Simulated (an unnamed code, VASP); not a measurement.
TiO2 in VASP and in the unnamed code

File INCAR:

```
SYSTEM = TiO2
  ALGO = Normal
  EDIFF = 1E-6
  EDIFFG = -0.005
  ENCUT = 600
  GGA = PS
  IBRION = 2
  ISIF = 3
  ISMEAR = 0
  LASPH = .True.
  LCHARG = .False.
  LREAL = .False.
  LWAVE = .False.
  NELM = 80
  NSW = 100
  PREC = Accurate
  SIGMA = 0.02
```

Contents of KPOINTS:

```
k-points
0
Gamma
  10 10 10
  0 0 0
```

POSCAR

```
TiO2
1.0
   -1.8925000000      1.8925000000      4.7570000000
    1.8925000000     -1.8925000000      4.7570000000
    1.8925000000      1.8925000000     -4.7570000000
Ti O
2 4
Direct
    0.0000000000      0.0000000000      0.0000000000
    0.7500000000      0.2500000000      0.5000000000
    0.2066000000      0.2066000000      0.0000000000
    0.9566000000      0.4566000000      0.5000000000
    0.5434000000      0.0434000000      0.5000000000
    0.7934000000      0.7934000000      0.0000000000
```

Input for the unnamed code:

```yaml
crystal:
  lattice:
    - [-1.8925, 1.8925, 4.757]
    - [1.8925, -1.8925, 4.757]
    - [1.8925, 1.8925, -4.757]
  atoms:
    - { symbol: Ti, position: [0.0, 0.0, 0.0] }
    - { symbol: Ti, position: [0.75, 0.25, 0.5] }
    - { symbol: O, position: [0.2066, 0.2066, 0.0] }
    - { symbol: O, position: [0.9566, 0.4566, 0.5] }
    - { symbol: O, position: [0.5434, 0.0434, 0.5] }
    - { symbol: O, position: [0.7934, 0.7934, 0.0] }
basis:
  ecutwfc: 420
kpoints:
  mp_grid: { grid: [10, 10, 10] }
hamiltonian:
  xc: pbesol
scf:
  occupations: { method: gaussian, width: 0.02 }
output:
  forces: true
  stress: true
  eigenvalues: true
  write_density: true
  write_potential: true
  elf: true
  volumetric_format: npy
relax:
  adjacent_minimum: "off"
  f_tol: 0.005
  max_steps: 80
  cell: { stress_tol: 0.05 }
```

Alike in both runs: task relaxation of cell and atoms; functional PBEsol; k mesh 10 × 10 × 10; occupations gaussian, width 0.02 eV; no spin polarisation.

```csv
,VASP,unnamed code
version,VASP 6.6.1,unnamed code
potentials or method,"VASP PAW PBE potentials, release 64 (Ti_sv, O)","scalar-relativistic, plane waves, PAW"
plane-wave cutoff (eV),600,420
valence electrons in the cell,48,48
```

The unnamed code gave:

```
gap on the k mesh at the Fermi level, each at its own relaxed structure (eV)  : 2.12
relaxed volume (Å³/atom)                                                      : 11.31
relaxed length of the cell vector where the two differ most in proportion (Å) : 5.467
```

Which values does VASP return?

gap on the k mesh at the Fermi level, each at its own relaxed structure (eV): 2.10; relaxed volume (Å³/atom): 11.34; relaxed length of the cell vector where the two differ most in proportion (Å): 5.476.

VASP's potentials were made for PBE, not for PBEsol.

How long it took:

- unnamed code: 33 s of wall time on 2 threads of an Intel Xeon at 2.6 GHz (Ice Lake), started by `dft run input.yaml --threads 2 --pin off --max-ram 5120MiB --backend cpu --events-out ev --progress --plain --runs-dir out`.

Each time is that of a single run on a shared host, so it is rough. The unnamed code's time covers its whole relaxation, of 6 steps. The unnamed code was a development build.
